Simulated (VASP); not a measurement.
# CdH2 (Fm-3m) in VASP: a series of runs

Aim: see how the results for CdH2 move with the level of theory and the settings. Levels: r2SCAN, PBE. Tasks: single point.

Program: VASP 6.6.1. These are calculated values, not measurements. Logs are shortened: lines on timing, memory, paths and dates and some standing lists are left out, and cuts for length are marked.

## (1) The cell of the first run

It takes space group Fm-3m (No. 225, cubic). Conventional cell: a = 5.054 Å, b = 5.054 Å, c = 5.054 Å, α = 90.00°, β = 90.00°, γ = 90.00°. Within 2.9 Å of Cd (site symmetry m-3m) lie 8 H at 2.19 Å. H (site symmetry -43m) has 4 Cd at 2.19 Å and 6 H at 2.53 Å within 2.9 Å.

## (2) Single point, r2SCAN

POSCAR reads:

```
CdH2
1.0
    0.0000000000      2.5271675593      2.5271675593
    2.5271675593      0.0000000000      2.5271675593
    2.5271675593      2.5271675593      0.0000000000
Cd H
1 2
Direct
    0.0000000000      0.0000000000      0.0000000000
    0.2500000000      0.2500000000      0.2500000000
    0.7500000000      0.7500000000      0.7500000000
```

INCAR.step1 reads:

```
SYSTEM = CdH2
PREC = Accurate ; ENCUT = 550
ISMEAR = -1 ; SIGMA = 0.02
LREAL = .FALSE. ; LASPH = .TRUE.
NELM = 120 ; NBANDS = 14
GGA = PE ; ALGO = Normal
EDIFF = 1E-5 ; LWAVE = .TRUE.
LCHARG = .FALSE. ; GGA_COMPAT = .FALSE.
```

INCAR.step2 reads:

```
SYSTEM = CdH2
PREC = Accurate ; ENCUT = 550
EDIFF = 1E-6 ; ISMEAR = -1
SIGMA = 0.02 ; LREAL = .FALSE.
LASPH = .TRUE. ; NELM = 120
ALGO = Normal ; ISIF = 2
LWAVE = .FALSE. ; LCHARG = .FALSE.
METAGGA = R2SCAN ; LMIXTAU = .TRUE.
NBANDS = 14 ; ISTART = 1
GGA_COMPAT = .FALSE.
```

KPOINTS reads:

```
Automatic mesh
0
G
  8 8 8
  0 0 0
```

Potentials or basis: VASP PAW PBE potentials, release 64 (Cd, H).

The run is started by

```
$ cat potpaw_PBE.64/Cd/POTCAR potpaw_PBE.64/H/POTCAR > POTCAR
$ cp INCAR.step1 INCAR
$ mpirun -np 1 vasp_std > vasp.out
$ cp INCAR.step2 INCAR
$ mpirun -np 1 vasp_std > vasp.out
```

OUTCAR:

```text
SYSTEM = CdH2
   PREC = Accurate
   ENCUT = 550
   EDIFF = 1E-6
   ISMEAR = -1
   LREAL = .FALSE.
   LASPH = .TRUE.
   NELM = 120
   ISIF = 2
   METAGGA = R2SCAN
   ISTART = 1

 ion  position               nearest neighbor table
   1  0.000  0.000  0.000-   3 2.19   3 2.19   2 2.19   2 2.19   3 2.19   2 2.19   3 2.19   2 2.19

   2  0.250  0.250  0.250-   1 2.19   1 2.19   1 2.19   1 2.19
   3  0.750  0.750  0.750-   1 2.19   1 2.19   1 2.19   1 2.19

  LATTYP: Found a face centered cubic cell.
 ALAT       =     5.0543351186

  Lattice vectors:

 A1 = (   0.0000000000,   2.5271675593,   2.5271675593)
 A2 = (   2.5271675593,   0.0000000000,   2.5271675593)
 A3 = (   2.5271675593,   2.5271675593,   0.0000000000)

Analysis of symmetry for initial positions (statically):
=====================================================================
 Subroutine PRICEL returns:
 Original cell was already a primitive cell.

 Routine SETGRP: Setting up the symmetry group for a
 face centered cubic supercell.

 Subroutine GETGRP returns: Found 48 space group operations
 (whereof 48 operations were pure point group operations)
 out of a pool of 48 trial point group operations.

The static configuration has the point symmetry O_h .

Analysis of symmetry for dynamics (positions and initial velocities):
=====================================================================
 Subroutine PRICEL returns:
 Original cell was already a primitive cell.

 Routine SETGRP: Setting up the symmetry group for a
 face centered cubic supercell.

 Subroutine GETGRP returns: Found 48 space group operations
 (whereof 48 operations were pure point group operations)
 out of a pool of 48 trial point group operations.

The dynamic configuration has the point symmetry O_h .

 Subroutine INISYM returns: Found 48 space group operations
 (whereof 48 operations are pure point group operations),
 and found     1 'primitive' translations

----------------------------------------------------------------------------------------

                                     Primitive cell

  volume of cell :      32.2799

  direct lattice vectors                    reciprocal lattice vectors
     0.000000000  2.527167559  2.527167559    -0.197849960  0.197849960  0.197849960
     2.527167559  0.000000000  2.527167559     0.197849960 -0.197849960  0.197849960
     2.527167559  2.527167559  0.000000000     0.197849960  0.197849960 -0.197849960

  length of vectors
     3.573954637  3.573954637  3.573954637     0.342686183  0.342686183  0.342686183

  position of ions in fractional coordinates (direct lattice)
     0.000000000  0.000000000  0.000000000
     0.250000000  0.250000000  0.250000000
     0.750000000  0.750000000  0.750000000

  ion indices of the primitive-cell ions
   primitive index   ion index
                 1           1
                 2           2
                 3           3

----------------------------------------------------------------------------------------

 KPOINTS: Automatic mesh

Automatic generation of k-mesh.
 Grid dimensions read from file:
 generate k-points for:    8    8    8

 Generating k-lattice:

  Cartesian coordinates                     Fractional coordinates (reciprocal lattice)
    -0.024731245  0.024731245  0.024731245     0.125000000  0.000000000  0.000000000
     0.024731245 -0.024731245  0.024731245     0.000000000  0.125000000  0.000000000
     0.024731245  0.024731245 -0.024731245     0.000000000  0.000000000  0.125000000

  Length of vectors
     0.042835773  0.042835773  0.042835773

  Shift w.r.t. Gamma in fractional coordinates (k-lattice)
     0.000000000  0.000000000  0.000000000

 Subroutine IBZKPT returns following result:
 ===========================================

 Found     29 irreducible k-points:

 Following reciprocal coordinates:
            Coordinates               Weight
  0.000000  0.000000  0.000000      1.000000
  0.125000  0.000000  0.000000      8.000000
  0.250000  0.000000  0.000000      8.000000
  0.375000  0.000000  0.000000      8.000000
  0.500000  0.000000  0.000000      4.000000
  0.125000  0.125000  0.000000      6.000000
[... 16 lines left out ...]
  0.500000  0.250000  0.125000     48.000000
 -0.375000  0.250000  0.125000     24.000000
 [... further k-points ...]
   k-points           NKPTS =     29   k-points in BZ     NKDIM =     29   number of bands    NBANDS=     14
   number of dos      NEDOS =    301   number of ions     NIONS =      3
   total plane-waves  NPLWV =  21952
   dimension x,y,z NGX =    28 NGY =   28 NGZ =   28
   dimension x,y,z NGXF=    56 NGYF=   56 NGZF=   56
   ions per type =               1   2
   NGX,Y,Z   is equivalent  to a cutoff of  13.02, 13.02, 13.02 a.u.
   NGXF,Y,Z  is equivalent  to a cutoff of  26.05, 26.05, 26.05 a.u.
 SYSTEM =  CdH2
   PREC   = accura    normal or accurate (medium, high low for compatibility)
   ISTART =      1    job   : 0-new  1-cont  2-samecut
   ICHARG =      0    charge: 1-file 2-atom 10-const
   ISPIN  =      1    spin polarized calculation?
   LNONCOLLINEAR =      F non collinear calculations
   LSORBIT =      F    spin-orbit coupling
   LASPH  =      T    aspherical Exc in radial PAW
   ENCUT  =  550.0 eV  40.42 Ry    6.36 a.u.   6.83  6.83  6.83*2*pi/ulx,y,z
   NELM   =    120;   NELMIN=  2; NELMDL=  0     # of ELM steps
   EDIFF  = 0.1E-05   stopping-criterion for ELM
   LREAL  =      F    real-space projection
   EDIFFG = 0.1E-04   stopping-criterion for IOM
   NSW    =      0    number of steps for IOM
   IBRION =     -1    ionic relax: 0-MD 1-quasi-New 2-CG
   NFREE  =      0    steps in history (QN), initial steepest desc. (CG)
   ISIF   =      2    stress and relaxation
   ISYM   =      2    0-nonsym 1-usesym 2-fastsym
   POTIM  = 0.5000    time-step for ionic-motion
   TEBEG  =    0.0;   TEEND  =   0.0 temperature during run
   PSTRESS=    0.0 pullay stress
   NELECT =      14.0000    total number of electrons
   NUPDOWN=      -1.0000    fix difference up-down
   EMIN   =  10.00;   EMAX   =-10.00  energy-range for DOS
   EFERMI =   0.00;   METHOD = LEGACY
   ISMEAR =    -1;   SIGMA  =   0.02  broadening in eV -4-tet -1-fermi 0-gaus
   EFERMI_NEDOS =   21; number of points for ismear=-14 and -15
   IALGO  =     38    algorithm
   IMIX   =      4    mixing-type and parameters
     AMIX     =   0.40;   BMIX     =  1.00
     AMIX_MAG =   1.60;   BMIX_MAG =  1.00
  volume/ion in A,a.u.               =      10.76        72.61
  Fermi-wavevector in a.u.,A,eV,Ry     =   1.239196  2.341742 20.893211  1.535608
  Thomas-Fermi vector in A             =   2.373690
   LORBIT       =      0    0 simple, 1 ext, 2 COOP (PROOUT), +10 PAW based schemes
   METAGGA = R2SCAN    functional components
   LHFCALC =     F    Hartree Fock is set to
   AEXX    =    0.0000 exact exchange contribution
   IVDW    =     0    specifies the selected vdW correction
   LEPSILON=     F    determine dielectric tensor
   LRPA    =     F    only Hartree local field effects (RPA)
 non-spin polarized calculation
  energy-cutoff  :      550.00
  volume of cell :       32.28
 maximum number of plane-waves:       960
   NGX = 13   NGY = 13   NGZ = 13

 number of electron      13.9999998 magnetization

 Free energy of the ion-electron system (eV)
  ---------------------------------------------------
  ext. energy  EPLUGINS =         0.00000000
  ---------------------------------------------------
  free energy    TOTEN  =       -25.42244762 eV

  energy without entropy =      -25.42196321  energy(sigma->0) =      -25.42220542

 E-fermi :   1.5579     XC(G=0): -10.5866

 val. band max:        1.5182919462   @ k =   0.3750   0.3750   0.0000
 cond. band min:       1.6010048593   @ k =   0.2500   0.2500   0.0000
 fundamental gap:      0.0827129131
 Fermi energy:         1.5579131972

 k-point     1 :       0.0000    0.0000    0.0000
  band No.  band energies     occupation
      1      -8.4158      2.00000
      2      -7.6441      2.00000
      3      -7.6441      2.00000
      4      -7.6441      2.00000
      5      -7.3844      2.00000
      6      -7.3844      2.00000
      7       1.7608      0.00008
      8      12.7305      0.00000
      9      12.7836      0.00000
     10      12.7836      0.00000
     11      12.7837      0.00000
     12      14.1911      0.00000
     13      14.1912      0.00000
     14      14.1912      0.00000

 k-point     2 :       0.1250    0.0000    0.0000
  band No.  band energies     occupation
      1      -8.1670      2.00000
      2      -7.6772      2.00000
      3      -7.6144      2.00000
      4      -7.6144      2.00000
      5      -7.3872      2.00000
      6      -7.3872      2.00000
      7       1.6695      0.00752
      8       9.8751      0.00000
      9      11.6870      0.00000
     10      11.8910      0.00000
     11      11.8910      0.00000
     12      15.4613      0.00000
     13      15.4613      0.00000
     14      16.1913      0.00000

 k-point     3 :       0.2500    0.0000    0.0000
  band No.  band energies     occupation
      1      -8.1131      2.00000
      2      -7.5797      2.00000
      3      -7.5796      2.00000
      4      -7.3549      2.00000
      5      -7.3548      2.00000
      6      -7.0194      2.00000
      7       0.8961      2.00000
      8       7.5834      0.00000
      9      10.0243      0.00000
     10      10.9161      0.00000
     11      10.9161      0.00000
     12      14.9688      0.00000
     13      14.9689      0.00000
     14      17.6314      0.00000

 k-point     4 :       0.3750    0.0000    0.0000
  band No.  band energies     occupation
      1      -8.3097      2.00000
      2      -7.5933      2.00000
      3      -7.5932      2.00000
      4      -7.2704      2.00000
      5      -7.2703      2.00000
      6      -5.5090      2.00000
      7      -1.0377      2.00000
      8       7.0784      0.00000
      9       8.6571      0.00000
     10      10.2944      0.00000
     11      10.2945      0.00000
     12      13.8977      0.00000
     13      13.8978      0.00000
     14      19.4827      0.00000

 k-point     5 :       0.5000    0.0000    0.0000
  band No.  band energies     occupation
      1      -8.3938      2.00000
      2      -7.6059      2.00000
      3      -7.6058      2.00000
      4      -7.2272      2.00000
      5      -7.2272      2.00000
      6      -3.8300      2.00000
      7      -2.9930      2.00000
      8       7.4087      0.00000
      9       7.8560      0.00000
     10      10.0788      0.00000
     11      10.0789      0.00000
[... 276 lines left out ...]
 k-point    22 :       0.3750    0.2500    0.1250
  band No.  band energies     occupation
      1      -8.0068      2.00000
      2      -7.7202      2.00000
      3      -7.5408      2.00000
      4      -7.4417      2.00000
      5      -7.3348      2.00000
      6      -6.2331      2.00000
      7       0.8665      2.00000
      8       5.6087      0.00000
      9       7.6143      0.00000
     10       9.1670      0.00000
     11      12.2227      0.00000
     12      14.5699      0.00000
     13      16.5902      0.00000
     14      19.3750      0.00000

 k-point    23 :       0.5000    0.2500    0.1250
  band No.  band energies     occupation
      1      -8.1137      2.00000
      2      -7.7511      2.00000
      3      -7.5351      2.00000
      4      -7.4288      2.00000
      5      -7.2822      2.00000
      6      -4.7353      2.00000
      7      -0.6154      2.00000
      8       4.2248      0.00000
      9       6.3953      0.00000
     10       9.6258      0.00000
     11      11.6080      0.00000
     12      15.2962      0.00000
     13      17.4370      0.00000
     14      18.4498      0.00000

 k-point    24 :      -0.3750    0.2500    0.1250
  band No.  band energies     occupation
      1      -8.1704      2.00000
      2      -7.7626      2.00000
      3      -7.4966      2.00000
      4      -7.4614      2.00000
      5      -7.2446      2.00000
      6      -2.9022      2.00000
      7      -2.6059      2.00000
      8       3.9393      0.00000
      9       5.9212      0.00000
     10       9.9728      0.00000
     11      11.0363      0.00000
     12      16.8622      0.00000
     13      17.1569      0.00000
     14      18.8552      0.00000

 [... further k-points ...]

------------------------ aborting loop because EDIFF is reached ----------------------------------------

  FORCE on cell =-STRESS in cart. coord.  units (eV):
  Direction    XX          YY          ZZ          XY          YZ          ZX
  --------------------------------------------------------------------------------------
  -------------------------------------------------------------------------------------
  Total        0.0820805      0.0820805      0.0820805      0.0000000      0.0000000      0.0000000
  in kB        4.0739753      4.0739753      4.0739753      0.0000000      0.0000000      0.0000000
  external PRESSURE =       4.0739753 kB  Pullay stress =       0.0000000 kB

 VOLUME and BASIS-vectors are now :
 -----------------------------------------------------------------------------
  energy-cutoff  :      550.00
  volume of cell :       32.28
      direct lattice vectors                 reciprocal lattice vectors
     0.000000000  2.527167559  2.527167559    -0.197849960  0.197849960  0.197849960
     2.527167559  0.000000000  2.527167559     0.197849960 -0.197849960  0.197849960
     2.527167559  2.527167559  0.000000000     0.197849960  0.197849960 -0.197849960

 POSITION                                       TOTAL-FORCE (eV/Angst)
 -----------------------------------------------------------------------------------
      0.00000      0.00000      0.00000        -0.000000     -0.000000     -0.000000
      1.26358      1.26358      1.26358        -0.000000     -0.000000     -0.000000
      3.79075      3.79075      3.79075         0.000000      0.000000      0.000000
 -----------------------------------------------------------------------------------
    total drift:                               -0.000000     -0.000000      0.000000

  FREE ENERGIE OF THE ION-ELECTRON SYSTEM (eV)
  ---------------------------------------------------
  free  energy   TOTEN  =       -25.4224476214 eV

  energy  without entropy=      -25.4219632141  energy(sigma->0) =      -25.42220542
```

It took 57 s on 1 thread of Intel Xeon (Emerald Rapids), shared host; peak memory 0.17 GiB.

What came out:

```yaml
Free_energy: -25.4224 eV
Pressure: 0.4 GPa
Band_gap_on_the_k_mesh: zero (bands 7 and 8 overlap by 0.60 eV)
```

Levels at points of the mesh, in eV from the Fermi level:
```csv
k point,band 4,band 5,band 6,band 7,band 8,band 9,band 10,band 11
"(0.00, 0.00, 0.00)",-9.20,-8.94,-8.94,0.20,11.17,11.23,11.23,11.23
"(0.50, 0.00, 0.00)",-8.79,-8.79,-5.39,-4.55,5.85,6.30,8.52,8.52
"(0.50, 0.50, 0.00)",-8.76,-8.76,-5.59,-0.57,-0.07,4.45,4.45,8.23
```

Caveat: the structure was generated, so it needn't be the stable form of CdH2; the PAW data sets were made with another functional, which shifts forces and pressure a little.

(Continued in part 2 of 2.)

The gap in the log of VASP goes by the Fermi energy; the results here count the filled bands.